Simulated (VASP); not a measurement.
# LaCo12Si22 (a cell with a defect) in VASP: single point with PBE

Aim: the single point of LaCo12Si22 (a cell with a defect) with PBE.

Program: VASP 6.6.1. These are calculated values, not measurements. Logs are shortened: lines on timing, memory, paths and dates and some standing lists are left out, and cuts for length are marked.

## Step 1: The cell of the first run

The cell holds a defect, 35 atoms: a = 7.581 Å, b = 7.581 Å, c = 11.371 Å, α = 60.00°, β = 60.00°, γ = 60.00°.

## Step 2: Single point, PBE

INCAR

```
PREC     = Accurate       # precision mode
ENCUT    = 520            # plane-wave cutoff, eV
EDIFF    = 1E-6           # SCF threshold, eV
ISMEAR   = 1              # smearing method
SIGMA    = 0.1            # smearing width, eV
LREAL    = Auto         
LASPH    = T              # aspherical terms in the spheres
NELM     = 200            # most SCF steps
ALGO     = Normal         # electronic algorithm
ISIF     = 2              # what is computed and relaxed
LWAVE    = F              # write WAVECAR
LCHARG   = F              # write CHGCAR
GGA      = PE             # functional
NBANDS   = 126            # bands
GGA_COMPAT= F            
LMAXMIX  = 6              # l up to which the mixer works
```

KPOINTS

```
regular mesh
0
Gamma
  3 3 2
```

POSCAR

```
LaCo12Si22
1.0
    0.0000000000      5.3602887400      5.3602887400
    5.3602887400      0.0000000000      5.3602887400
    8.0404331200      8.0404331200      0.0000000000
Co Si La
12 22 1
Direct
    0.0103092641      0.0105974280     -0.0080991899
    0.0220473471      0.0223228647      0.3189715118
    0.0248544650      0.0251257056      0.6558614197
   -0.0112541502      0.5113852129     -0.0014904805
   -0.0043453848      0.5190870504      0.3295462893
   -0.0609302761      0.5692991202      0.6644044853
    0.5111031873     -0.0109781558     -0.0014830297
    0.5188167466     -0.0040773447      0.3295474149
    0.5690159472     -0.0606450757      0.6644038949
    0.4852684507      0.4855708788      0.0096895974
    0.4968685475      0.4971483156      0.3361488507
    0.4836196467      0.4839026669      0.6730404705
    0.3741928701      0.3744588286      0.2545711846
    0.1328501142      0.1331342622      0.0739161247
    0.1434267699      0.1437058309      0.4064782890
    0.3640084955      0.3642791694      0.9222033942
    0.3904616824      0.8722920125      0.2475590244
    0.1168682632      0.6352859974      0.0807252178
    0.3946579716      0.8580415893      0.5804477220
    0.1220973951      0.6503664949      0.4086990296
    0.3850483539      0.8571807114      0.9199010816
    0.1138820741      0.6514570780      0.7476574714
    0.8720161667      0.3907394590      0.2475557843
    0.6349971307      0.1171631947      0.0807244267
    0.8577606528      0.3949277274      0.5804537839
    0.6500894248      0.1223760615      0.4086986107
    0.8568922280      0.3853307339      0.9198991189
    0.6511803088      0.1141630289      0.7476603091
    0.8899761392      0.8902558064      0.2413440151
    0.6173526638      0.6176281682      0.0870471785
    0.9130692113      0.9133493643      0.5621637725
    0.6188249641      0.6191003534      0.4220094265
    0.8878083637      0.8880878800      0.9070953027
    0.5949792258      0.5952606318      0.7665400635
    0.2547414385      0.2550330929      0.6644681198
```

Potentials or basis: VASP PAW PBE potentials, release 64 (Co, Si, La).

Run with:

```
$ cat potpaw_PBE.64/Co/POTCAR potpaw_PBE.64/Si/POTCAR potpaw_PBE.64/La/POTCAR > POTCAR
$ mpirun -np 1 vasp_std > vasp.out
```

OUTCAR:

```text
PREC = Accurate
   ENCUT = 520
   EDIFF = 1E-6
   ISMEAR = 1
   LREAL = Auto
   LASPH = T
   NELM = 200
   ISIF = 2
   GGA = PE

 ion  position               nearest neighbor table
   1  0.010  0.011  0.992-  14 2.28  33 2.30  29 2.32  18 2.33  24 2.33  27 2.33  21 2.33  35 3.22

   2  0.022  0.022  0.319-  31 2.26  14 2.28  17 2.29  23 2.29  20 2.31  26 2.31  15 2.32  29 2.36

   3  0.025  0.025  0.656-  31 2.26  25 2.31  19 2.31  15 2.32  22 2.32  28 2.32  33 2.34  35 3.08
[... 49 lines left out ...]
  28  0.651  0.114  0.748-  12 2.31   3 2.32   7 2.33   9 2.39  33 2.55  31 2.59  25 2.63  16 2.75
                            21 2.80  35 3.11
  29  0.890  0.890  0.241-   8 2.30   5 2.30   1 2.32   2 2.36  26 2.59  20 2.59  14 2.60  18 2.66
                            24 2.66  32 2.91
  30  0.617  0.618  0.087-   4 2.30   7 2.30  11 2.31  10 2.35  27 2.59  21 2.59  13 2.61  23 2.66
                            17 2.66  33 2.90
  31  0.913  0.913  0.562-   6 2.21   9 2.21   3 2.26   2 2.26  15 2.47  22 2.59  28 2.59  26 2.66
                            20 2.66
  32  0.619  0.619  0.422-  11 2.31  12 2.33   8 2.34   5 2.34  19 2.56  25 2.56  17 2.63  23 2.63
                            29 2.91
  33  0.888  0.888  0.907-   1 2.30   4 2.34   7 2.34   3 2.34  28 2.55  22 2.55  18 2.63  24 2.63
                            30 2.90
  34  0.595  0.595  0.767-   6 2.21   9 2.21  12 2.25  10 2.26  16 2.48  19 2.59  25 2.59  27 2.65
                            21 2.65
  35  0.255  0.255  0.664-   6 2.39   9 2.39  12 3.06   3 3.08  27 3.10  21 3.10  20 3.11  26 3.11
                            22 3.11  28 3.11  25 3.12  19 3.12  11 3.22   1 3.22

  LATTYP: Found a face centered orthorhombic cell.
 ALAT       =     7.5805930343
 B/A-ratio  =     1.7320508076
 C/A-ratio  =     2.4494897458

  Lattice vectors:

 A1 = (   8.0404331200,   8.0404331200,   0.0000000000)
 A2 = (   2.6801443800,   8.0404331200,  -5.3602887400)
 A3 = (   0.0000000000,   5.3602887400,   5.3602887400)

Analysis of symmetry for initial positions (statically):
=====================================================================
 Subroutine PRICEL returns:
 Original cell was already a primitive cell.

 Routine SETGRP: Setting up the symmetry group for a
 face centered orthorhombic supercell.

 Subroutine GETGRP returns: Found  1 space group operations
 (whereof  1 operations were pure point group operations)
 out of a pool of  8 trial point group operations.

The static configuration has the point symmetry C_1 .

Analysis of symmetry for dynamics (positions and initial velocities):
=====================================================================
 Subroutine PRICEL returns:
 Original cell was already a primitive cell.

 Routine SETGRP: Setting up the symmetry group for a
 face centered orthorhombic supercell.

 Subroutine GETGRP returns: Found  1 space group operations
 (whereof  1 operations were pure point group operations)
 out of a pool of  8 trial point group operations.

The dynamic configuration has the point symmetry C_1 .

 Subroutine INISYM returns: Found  1 space group operations
 (whereof  1 operations are pure point group operations),
 and found     1 'primitive' translations

----------------------------------------------------------------------------------------

                                     Primitive cell

  volume of cell :     462.0466

  direct lattice vectors                    reciprocal lattice vectors
     0.000000000  5.360288740  5.360288740    -0.093278557  0.093278557  0.093278557
     5.360288740  0.000000000  5.360288740     0.093278557 -0.093278557  0.093278557
     8.040433120  8.040433120  0.000000000     0.062185705  0.062185705 -0.062185705

  length of vectors
     7.580593034  7.580593034 11.370889566     0.161563200  0.161563200  0.107708800

  position of ions in fractional coordinates (direct lattice)
     0.010309264  0.010597428  0.991900810
     0.022047347  0.022322865  0.318971512
     0.024854465  0.025125706  0.655861420
     0.988745850  0.511385213  0.998509519
     0.995654615  0.519087050  0.329546289
     0.939069724  0.569299120  0.664404485
[... 27 lines left out ...]
     0.594979226  0.595260632  0.766540064
     0.254741438  0.255033093  0.664468120

  ion indices of the primitive-cell ions
   primitive index   ion index
                 1           1
                 2           2
                 3           3
                 4           4
                 5           5
                 6           6
[... 27 lines left out ...]
                34          34
                35          35

----------------------------------------------------------------------------------------

 KPOINTS: regular mesh

Automatic generation of k-mesh.
 Grid dimensions read from file:
 generate k-points for:    3    3    2

 Generating k-lattice:

  Cartesian coordinates                     Fractional coordinates (reciprocal lattice)
    -0.031092852  0.031092852  0.031092852     0.333333333  0.000000000  0.000000000
     0.031092852 -0.031092852  0.031092852     0.000000000  0.333333333  0.000000000
     0.031092852  0.031092852 -0.031092852     0.000000000  0.000000000  0.500000000

  Length of vectors
     0.053854400  0.053854400  0.053854400

  Shift w.r.t. Gamma in fractional coordinates (k-lattice)
     0.000000000  0.000000000  0.000000000

 WARNING: IBZKPT: internal override: KBLOWUP is changed to .FALSE.
      ... skipping the blow-up phase ...

 Subroutine IBZKPT returns following result:
 ===========================================

 Found     10 irreducible k-points:

 Following reciprocal coordinates:
            Coordinates               Weight
  0.000000  0.000000  0.000000      1.000000
  0.333333  0.000000  0.000000      2.000000
  0.000000  0.333333  0.000000      2.000000
  0.333333  0.333333  0.000000      2.000000
 -0.333333  0.333333  0.000000      2.000000
  0.000000  0.000000  0.500000      1.000000
  0.333333  0.000000  0.500000      2.000000
  0.000000  0.333333  0.500000      2.000000
  0.333333  0.333333  0.500000      2.000000
 -0.333333  0.333333  0.500000      2.000000
   k-points           NKPTS =     10   k-points in BZ     NKDIM =     10   number of bands    NBANDS=    126
   number of dos      NEDOS =    301   number of ions     NIONS =     35
   total plane-waves  NPLWV = 282240
   dimension x,y,z NGX =    56 NGY =   56 NGZ =   90
   dimension x,y,z NGXF=   112 NGYF=  112 NGZF=  180
   ions per type =              12  22   1
   NGX,Y,Z   is equivalent  to a cutoff of  12.28, 12.28, 13.16 a.u.
   NGXF,Y,Z  is equivalent  to a cutoff of  24.56, 24.56, 26.32 a.u.
 SYSTEM =  unknown system
   PREC   = accura    normal or accurate (medium, high low for compatibility)
   ISTART =      0    job   : 0-new  1-cont  2-samecut
   ICHARG =      2    charge: 1-file 2-atom 10-const
   ISPIN  =      1    spin polarized calculation?
   LNONCOLLINEAR =      F non collinear calculations
   LSORBIT =      F    spin-orbit coupling
   LASPH  =      T    aspherical Exc in radial PAW
   ENCUT  =  520.0 eV  38.22 Ry    6.18 a.u.  14.09 14.09 21.14*2*pi/ulx,y,z
   NELM   =    200;   NELMIN=  2; NELMDL= -5     # of ELM steps
   EDIFF  = 0.1E-05   stopping-criterion for ELM
   LREAL  =      T    real-space projection
   EDIFFG = 0.1E-04   stopping-criterion for IOM
   NSW    =      0    number of steps for IOM
   IBRION =     -1    ionic relax: 0-MD 1-quasi-New 2-CG
   NFREE  =      0    steps in history (QN), initial steepest desc. (CG)
   ISIF   =      2    stress and relaxation
   ISYM   =      2    0-nonsym 1-usesym 2-fastsym
   POTIM  = 0.5000    time-step for ionic-motion
   TEBEG  =    0.0;   TEEND  =   0.0 temperature during run
   PSTRESS=    0.0 pullay stress
   NELECT =     207.0000    total number of electrons
   NUPDOWN=      -1.0000    fix difference up-down
   EMIN   =  10.00;   EMAX   =-10.00  energy-range for DOS
   EFERMI =   0.00;   METHOD = LEGACY
   ISMEAR =     1;   SIGMA  =   0.10  broadening in eV -4-tet -1-fermi 0-gaus
   EFERMI_NEDOS =   21; number of points for ismear=-14 and -15
   IALGO  =     38    algorithm
   IMIX   =      4    mixing-type and parameters
     AMIX     =   0.40;   BMIX     =  1.00
     AMIX_MAG =   1.60;   BMIX_MAG =  1.00
  volume/ion in A,a.u.               =      13.20        89.09
  Fermi-wavevector in a.u.,A,eV,Ry     =   1.252669  2.367201 21.349986  1.569180
  Thomas-Fermi vector in A             =   2.386558
   LORBIT       =      0    0 simple, 1 ext, 2 COOP (PROOUT), +10 PAW based schemes
   GGA     = PE    functional components
   LHFCALC =     F    Hartree Fock is set to
   AEXX    =    0.0000 exact exchange contribution
   IVDW    =     0    specifies the selected vdW correction
   LEPSILON=     F    determine dielectric tensor
   LRPA    =     F    only Hartree local field effects (RPA)
 non-spin polarized calculation
 Methfessel and Paxton  Order N= 1 SIGMA  =   0.10
  energy-cutoff  :      520.00
  volume of cell :      462.05
 maximum number of plane-waves:     12494
   NGX = 29   NGY = 29   NGZ = 43

 number of electron     206.9999996 magnetization

 Free energy of the ion-electron system (eV)
  ---------------------------------------------------
  ext. energy  EPLUGINS =         0.00000000
  ---------------------------------------------------
  free energy    TOTEN  =      -223.15033160 eV

  energy without entropy =     -223.15341516  energy(sigma->0) =     -223.15135945

 E-fermi :  10.0668     XC(G=0): -11.7059

 val. band max:       10.0490565911   @ k =  -0.3333   0.3333   0.0000
 cond. band min:      10.0830704802   @ k =   0.3333   0.3333   0.0000
 fundamental gap:      0.0340138891
 Fermi energy:        10.0668056997

 k-point     1 :       0.0000    0.0000    0.0000
  band No.  band energies     occupation
      1     -21.4937      2.00000
      2      -6.1415      2.00000
      3      -5.6534      2.00000
      4      -5.4252      2.00000
      5      -2.9191      2.00000
      6      -1.3253      2.00000
[... 1169 lines left out ...]
    114      12.3151      0.00000
    115      12.5634      0.00000
 [bands above 115 left out]

------------------------ aborting loop because EDIFF is reached ----------------------------------------

  FORCE on cell =-STRESS in cart. coord.  units (eV):
  Direction    XX          YY          ZZ          XY          YZ          ZX
  --------------------------------------------------------------------------------------
  -------------------------------------------------------------------------------------
  Total       11.0642218     11.0658455     12.3489662     -7.6835951     -0.2531042     -0.2525005
  in kB       38.3659227     38.3715531     42.8208592    -26.6433753     -0.8776555     -0.8755623
  external PRESSURE =      39.8527783 kB  Pullay stress =       0.0000000 kB

 VOLUME and BASIS-vectors are now :
 -----------------------------------------------------------------------------
  energy-cutoff  :      520.00
  volume of cell :      462.05
      direct lattice vectors                 reciprocal lattice vectors
     0.000000000  5.360288740  5.360288740    -0.093278557  0.093278557  0.093278557
     5.360288740  0.000000000  5.360288740     0.093278557 -0.093278557  0.093278557
     8.040433120  8.040433120  0.000000000     0.062185705  0.062185705 -0.062185705

 POSITION                                       TOTAL-FORCE (eV/Angst)
 -----------------------------------------------------------------------------------
      8.03212      8.03057      0.11207        -0.006300     -0.006423      0.009874
      2.68433      2.68285      0.23784        -0.007855     -0.007938      0.003394
      5.40809      5.40664      0.26791         0.005979      0.005381      0.013880
     10.76962     13.32841      8.04114        -0.001306      0.004260      0.000145
      5.43215      7.98669      8.11945         0.004128      0.008006      0.003673
      8.39371     10.37578      8.08529         0.018366     -0.024261      0.003319
[... 27 lines left out ...]
      9.35408      9.35257      6.38003         0.010886      0.010025      0.020298
      6.70966      6.70810      2.73254        -0.006456     -0.005091     -0.006937
 -----------------------------------------------------------------------------------
    total drift:                                0.007857      0.008730      0.000923

  FREE ENERGIE OF THE ION-ELECTRON SYSTEM (eV)
  ---------------------------------------------------
  free  energy   TOTEN  =      -223.1503315962 eV

  energy  without entropy=     -223.1534151614  energy(sigma->0) =     -223.15135945
```

Wall time 85 min (1 thread of Intel Xeon 8259CL, shared host); peak memory 0.85 GiB.

What came out:

| Item | Value |
| --- | --- |
| Free energy | -223.1503 eV |
| Pressure | 4.0 GPa |
| Largest force | 0.031 eV/Å |
| Band gap on the k mesh | zero (an odd number of electrons rules out a gap without spin polarisation) |

Forces on the atoms (eV/Å):
```
Co  -0.006 -0.006  0.010
Co  -0.008 -0.008  0.003
Co   0.006  0.005  0.014
Co  -0.001  0.004  0.000
Co   0.004  0.008  0.004
Co   0.018 -0.024  0.003
Co   0.004 -0.002  0.001
Co   0.008  0.003  0.004
Co  -0.024  0.019  0.003
Co   0.001  0.002 -0.020
Co   0.011  0.012 -0.016
Co  -0.013 -0.013 -0.014
Si   0.002  0.001  0.009
Si   0.000  0.002  0.002
Si   0.000  0.001 -0.004
Si   0.000 -0.001  0.004
Si   0.006  0.001  0.006
Si  -0.004 -0.002 -0.002
Si  -0.009 -0.003 -0.006
Si   0.007 -0.011 -0.006
Si  -0.002  0.010  0.000
Si   0.011  0.000  0.002
Si   0.000  0.007  0.006
Si  -0.002 -0.003 -0.003
Si  -0.002 -0.010 -0.006
Si  -0.010  0.007 -0.006
Si   0.010 -0.002  0.000
Si   0.000  0.010  0.002
Si   0.008  0.009 -0.009
Si  -0.011 -0.011  0.020
Si  -0.006 -0.006 -0.021
Si   0.004  0.004  0.004
Si  -0.008 -0.007  0.001
Si   0.011  0.010  0.020
La  -0.006 -0.005 -0.007
```

Stress tensor (GPa, compression positive):
```
 3.84 -2.66 -0.09
-2.66  3.84 -0.09
-0.09 -0.09  4.28
```

Levels at points of the mesh, in eV from the Fermi level:
```
           k point  band 101  band 102  band 103  band 104  band 105  band 106
(0.00, 0.00, 0.00)     -0.30     -0.08     -0.03      0.11      0.22      0.55
(0.00, 0.00, 0.50)     -0.23     -0.23     -0.02      0.10      0.21      0.30
```

Caveat: spin-orbit coupling is left out, which moves the levels of the heavy elements; an odd number of electrons without spin polarisation forces a metal; a magnetic or distorted state may lie lower. Spin polarisation is off, so any magnetic state and its effect on volume and gap are missing.

The gap in the log of VASP goes by the Fermi energy; the results here count the filled bands.